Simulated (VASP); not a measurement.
# PmTe (Pm-3m) in VASP: single point with PBE

Aim: the single point of PmTe with PBE.

Everything below comes from runs of VASP 6.6.1. Logs are shortened: lines on timing, memory, paths and dates and some standing lists are left out, and cuts for length are marked.

## Step 1: The cell of the first run

The structure is cubic, space group Pm-3m (No. 221). Conventional cell: a = 3.932 Å, b = 3.932 Å, c = 3.932 Å, α = 90.00°, β = 90.00°, γ = 90.00°. Within 4.5 Å of Pm (site symmetry m-3m) lie 8 Te at 3.40 Å and 6 Pm at 3.93 Å. Within 4.5 Å of Te (site symmetry m-3m) lie 8 Pm at 3.40 Å and 6 Te at 3.93 Å.

## Step 2: Single point, PBE, collinear spin, ferromagnetic start

Contents of INCAR:

```
SYSTEM = PmTe
PREC = Accurate
ENCUT = 520
EDIFF = 1E-6
ISMEAR = 0
SIGMA = 0.05
LREAL = .False.
LASPH = .True.
NELM = 150
ALGO = Normal
ISIF = 2
LWAVE = .False.
LCHARG = .False.
ISPIN = 2
MAGMOM = 5.24 0
LORBIT = 11
LMAXMIX = 6
GGA = PE
NBANDS = 22
```

Contents of KPOINTS:

```
regular mesh
0
Gamma
  10 10 10
  0 0 0
```

Contents of POSCAR:

```
PmTe
1.0
    3.9316354991      0.0000000000      0.0000000000
    0.0000000000      3.9316354991      0.0000000000
    0.0000000000      0.0000000000      3.9316354991
Pm Te
1 1
Direct
    0.0000000000      0.0000000000      0.0000000000
    0.5000000000      0.5000000000      0.5000000000
```

Potentials or basis: VASP PAW PBE potentials, release 64 (Pm, Te).

Launch:

```sh
cat potpaw_PBE.64/Pm/POTCAR potpaw_PBE.64/Te/POTCAR > POTCAR
mpirun -np 1 vasp_std > vasp.out
```

OUTCAR:

```text
SYSTEM = PmTe
   PREC = Accurate
   ENCUT = 520
   EDIFF = 1E-6
   ISMEAR = 0
   LREAL = .False.
   LASPH = .True.
   NELM = 150
   ISIF = 2
   ISPIN = 2
   LORBIT = 11
   GGA = PE

 ion  position               nearest neighbor table
   1  0.000  0.000  0.000-   2 3.40   2 3.40   2 3.40   2 3.40   2 3.40   2 3.40   2 3.40   2 3.40

   2  0.500  0.500  0.500-   1 3.40   1 3.40   1 3.40   1 3.40   1 3.40   1 3.40   1 3.40   1 3.40

  LATTYP: Found a simple cubic cell.
 ALAT       =     3.9316354991

  Lattice vectors:

 A1 = (   3.9316354991,   0.0000000000,   0.0000000000)
 A2 = (   0.0000000000,   3.9316354991,   0.0000000000)
 A3 = (   0.0000000000,   0.0000000000,   3.9316354991)

Analysis of symmetry for initial positions (statically):
=====================================================================
 Subroutine PRICEL returns:
 Original cell was already a primitive cell.

 Routine SETGRP: Setting up the symmetry group for a
 simple cubic supercell.

 Subroutine GETGRP returns: Found 48 space group operations
 (whereof 48 operations were pure point group operations)
 out of a pool of 48 trial point group operations.

The static configuration has the point symmetry O_h .

Analysis of symmetry for dynamics (positions and initial velocities):
=====================================================================
 Subroutine PRICEL returns:
 Original cell was already a primitive cell.

 Routine SETGRP: Setting up the symmetry group for a
 simple cubic supercell.

 Subroutine GETGRP returns: Found 48 space group operations
 (whereof 48 operations were pure point group operations)
 out of a pool of 48 trial point group operations.

The dynamic configuration has the point symmetry O_h .

Analysis of structural, dynamic, and magnetic symmetry:
=====================================================================
 Subroutine PRICEL returns:
 Original cell was already a primitive cell.

 Routine SETGRP: Setting up the symmetry group for a
 simple cubic supercell.

 Subroutine GETGRP returns: Found 48 space group operations
 (whereof 48 operations were pure point group operations)
 out of a pool of 48 trial point group operations.

The overall configuration has the point symmetry O_h .

 Subroutine INISYM returns: Found 48 space group operations
 (whereof 48 operations are pure point group operations),
 and found     1 'primitive' translations

----------------------------------------------------------------------------------------

                                     Primitive cell

  volume of cell :      60.7743

  direct lattice vectors                    reciprocal lattice vectors
     3.931635499  0.000000000  0.000000000     0.254347078  0.000000000  0.000000000
     0.000000000  3.931635499  0.000000000     0.000000000  0.254347078  0.000000000
     0.000000000  0.000000000  3.931635499     0.000000000  0.000000000  0.254347078

  length of vectors
     3.931635499  3.931635499  3.931635499     0.254347078  0.254347078  0.254347078

  position of ions in fractional coordinates (direct lattice)
     0.000000000  0.000000000  0.000000000
     0.500000000  0.500000000  0.500000000

  ion indices of the primitive-cell ions
   primitive index   ion index
                 1           1
                 2           2

----------------------------------------------------------------------------------------

 KPOINTS: regular mesh

Automatic generation of k-mesh.
 Grid dimensions read from file:
 generate k-points for:   10   10   10

 Generating k-lattice:

  Cartesian coordinates                     Fractional coordinates (reciprocal lattice)
     0.025434708  0.000000000  0.000000000     0.100000000  0.000000000  0.000000000
     0.000000000  0.025434708  0.000000000     0.000000000  0.100000000  0.000000000
     0.000000000  0.000000000  0.025434708     0.000000000  0.000000000  0.100000000

  Length of vectors
     0.025434708  0.025434708  0.025434708

  Shift w.r.t. Gamma in fractional coordinates (k-lattice)
     0.000000000  0.000000000  0.000000000

 Subroutine IBZKPT returns following result:
 ===========================================

 Found     56 irreducible k-points:

 Following reciprocal coordinates:
            Coordinates               Weight
  0.000000  0.000000  0.000000      1.000000
  0.100000  0.000000  0.000000      6.000000
  0.200000  0.000000  0.000000      6.000000
  0.300000  0.000000  0.000000      6.000000
  0.400000  0.000000  0.000000      6.000000
  0.500000  0.000000  0.000000      3.000000
[... 16 lines left out ...]
  0.200000  0.100000  0.100000     24.000000
  0.300000  0.100000  0.100000     24.000000
 [... further k-points ...]
   k-points           NKPTS =     56   k-points in BZ     NKDIM =     56   number of bands    NBANDS=     22
   number of dos      NEDOS =    301   number of ions     NIONS =      2
   total plane-waves  NPLWV =  27000
   dimension x,y,z NGX =    30 NGY =   30 NGZ =   30
   dimension x,y,z NGXF=    60 NGYF=   60 NGZF=   60
   ions per type =               1   1
   NGX,Y,Z   is equivalent  to a cutoff of  12.69, 12.69, 12.69 a.u.
   NGXF,Y,Z  is equivalent  to a cutoff of  25.37, 25.37, 25.37 a.u.
 SYSTEM =  PmTe
   PREC   = accura    normal or accurate (medium, high low for compatibility)
   ISTART =      0    job   : 0-new  1-cont  2-samecut
   ICHARG =      2    charge: 1-file 2-atom 10-const
   ISPIN  =      2    spin polarized calculation?
   LNONCOLLINEAR =      F non collinear calculations
   LSORBIT =      F    spin-orbit coupling
   LASPH  =      T    aspherical Exc in radial PAW
   ENCUT  =  520.0 eV  38.22 Ry    6.18 a.u.   7.31  7.31  7.31*2*pi/ulx,y,z
   NELM   =    150;   NELMIN=  2; NELMDL= -5     # of ELM steps
   EDIFF  = 0.1E-05   stopping-criterion for ELM
   LREAL  =      F    real-space projection
   EDIFFG = 0.1E-04   stopping-criterion for IOM
   NSW    =      0    number of steps for IOM
   IBRION =     -1    ionic relax: 0-MD 1-quasi-New 2-CG
   NFREE  =      0    steps in history (QN), initial steepest desc. (CG)
   ISIF   =      2    stress and relaxation
   ISYM   =      2    0-nonsym 1-usesym 2-fastsym
   POTIM  = 0.5000    time-step for ionic-motion
   TEBEG  =    0.0;   TEEND  =   0.0 temperature during run
   PSTRESS=    0.0 pullay stress
   NELECT =      21.0000    total number of electrons
   NUPDOWN=      -1.0000    fix difference up-down
   EMIN   =  10.00;   EMAX   =-10.00  energy-range for DOS
   EFERMI =   0.00;   METHOD = LEGACY
   ISMEAR =     0;   SIGMA  =   0.05  broadening in eV -4-tet -1-fermi 0-gaus
   EFERMI_NEDOS =   21; number of points for ismear=-14 and -15
   IALGO  =     38    algorithm
   IMIX   =      4    mixing-type and parameters
     AMIX     =   0.40;   BMIX     =  1.00
     AMIX_MAG =   1.60;   BMIX_MAG =  1.00
  volume/ion in A,a.u.               =      30.39       205.06
  Fermi-wavevector in a.u.,A,eV,Ry     =   1.148792  2.170902 17.955918  1.319723
  Thomas-Fermi vector in A             =   2.285465
   LORBIT       =     11    0 simple, 1 ext, 2 COOP (PROOUT), +10 PAW based schemes
   GGA     = PE    functional components
   LHFCALC =     F    Hartree Fock is set to
   AEXX    =    0.0000 exact exchange contribution
   IVDW    =     0    specifies the selected vdW correction
   LEPSILON=     F    determine dielectric tensor
   LRPA    =     F    only Hartree local field effects (RPA)
 spin polarized calculation
 Gauss-broadening in eV      SIGMA  =   0.05
  energy-cutoff  :      520.00
  volume of cell :       60.77
 maximum number of plane-waves:      1657
 NGX is ok and might be reduce to    30
   NGX = 15   NGY = 15   NGZ = 15

 number of electron      21.0000004 magnetization       5.0001626

 Free energy of the ion-electron system (eV)
  ---------------------------------------------------
  ext. energy  EPLUGINS =         0.00000000
  ---------------------------------------------------
  free energy    TOTEN  =       -13.78441278 eV

  energy without entropy =      -13.76406932  energy(sigma->0) =      -13.77424105

 E-fermi :   7.3660     XC(G=0):  -9.9646

 val. band max:        7.3658904227   @ k =   0.5000   0.4000   0.4000
 cond. band min:       7.3667612521   @ k =   0.5000   0.5000   0.5000
 fundamental gap:      0.0008708294
 Fermi energy:         7.3660151709

 spin component 1

 k-point     1 :       0.0000    0.0000    0.0000
  band No.  band energies     occupation
      1     -31.4811      1.00000
      2     -11.8381      1.00000
      3     -11.8381      1.00000
      4     -11.8381      1.00000
      5      -4.6324      1.00000
      6       6.0050      1.00000
[... 14 lines left out ...]
     21      10.8316      0.00000
     22      15.5139      0.00000
[... 552 lines left out ...]
  band No.  band energies     occupation
      1     -31.4674      1.00000
      2     -12.0695      1.00000
      3     -11.8476      1.00000
      4     -11.8406      1.00000
      5      -3.9561      1.00000
      6       3.1535      1.00000
[... 14 lines left out ...]
     21      12.7294      0.00000
     22      13.5194      0.00000

 [... further k-points ...]

 spin component 2

 k-point     1 :       0.0000    0.0000    0.0000
  band No.  band energies     occupation
      1     -29.3084      1.00000
      2     -10.2248      1.00000
      3     -10.2248      1.00000
      4     -10.2248      1.00000
      5      -4.6248      1.00000
      6       6.1938      1.00000
[... 14 lines left out ...]
     21      11.5779      0.00000
     22      15.9428      0.00000
[... 552 lines left out ...]
  band No.  band energies     occupation
      1     -29.2925      1.00000
      2     -10.5003      1.00000
      3     -10.2344      1.00000
      4     -10.2239      1.00000
      5      -3.9394      1.00000
      6       3.4224      1.00000
[... 14 lines left out ...]
     21      13.4433      0.00000
     22      14.0992      0.00000

 [... further k-points ...]
[... 5 lines left out ...]
  --------------------------------------------------------------------------------------
  -------------------------------------------------------------------------------------
  Total       -0.0415273     -0.0415273     -0.0415273     -0.0000000     -0.0000000      0.0000000
  in kB       -1.0947736     -1.0947736     -1.0947736     -0.0000000     -0.0000000      0.0000000
  external PRESSURE =      -1.0947736 kB  Pullay stress =       0.0000000 kB

 VOLUME and BASIS-vectors are now :
 -----------------------------------------------------------------------------
  energy-cutoff  :      520.00
  volume of cell :       60.77
      direct lattice vectors                 reciprocal lattice vectors
     3.931635499  0.000000000  0.000000000     0.254347078  0.000000000  0.000000000
     0.000000000  3.931635499  0.000000000     0.000000000  0.254347078  0.000000000
     0.000000000  0.000000000  3.931635499     0.000000000  0.000000000  0.254347078

 POSITION                                       TOTAL-FORCE (eV/Angst)
 -----------------------------------------------------------------------------------
      0.00000      0.00000      0.00000         0.000000      0.000000      0.000000
      1.96582      1.96582      1.96582         0.000000      0.000000      0.000000
 -----------------------------------------------------------------------------------
    total drift:                                0.000000     -0.000000     -0.000000

  FREE ENERGIE OF THE ION-ELECTRON SYSTEM (eV)
  ---------------------------------------------------
  free  energy   TOTEN  =       -13.7844127768 eV

  energy  without entropy=      -13.7640693205  energy(sigma->0) =      -13.77424105

 total charge

# of ion       s       p       d       f       tot
--------------------------------------------------
    1        2.003   5.529   0.374   4.494  12.400
    2        1.347   2.092   0.020   0.000   3.459
--------------------------------------------------
tot          3.350   7.621   0.395   4.494  15.859

 magnetization (x)

# of ion       s       p       d       f       tot
--------------------------------------------------
    1       -0.009   0.009   0.149   4.451   4.600
    2       -0.006  -0.086   0.008   0.000  -0.083
--------------------------------------------------
tot         -0.015  -0.077   0.158   4.451   4.516
```

It took 5.2 min on 1 thread of Intel Xeon 8259CL, shared host; peak memory 0.29 GiB.

Results:

```yaml
Free_energy: -13.7844 eV
Pressure: -0.1 GPa
Band_gap_on_the_k_mesh: zero (filled and empty bands overlap)
Net_moment: 5.00 μB per cell
Site_moments: Pm +4.60; Te -0.08 μB
Valence_electrons_inside_the_program's_atomic_spheres: Pm 12.40; Te 3.46
```

Caveat: the magnetic or orbital state may not be the lowest; spin-orbit coupling is left out, which moves the levels of the heavy elements; without U or exact exchange the f levels are misplaced, which can close gaps and shift moments and volumes.
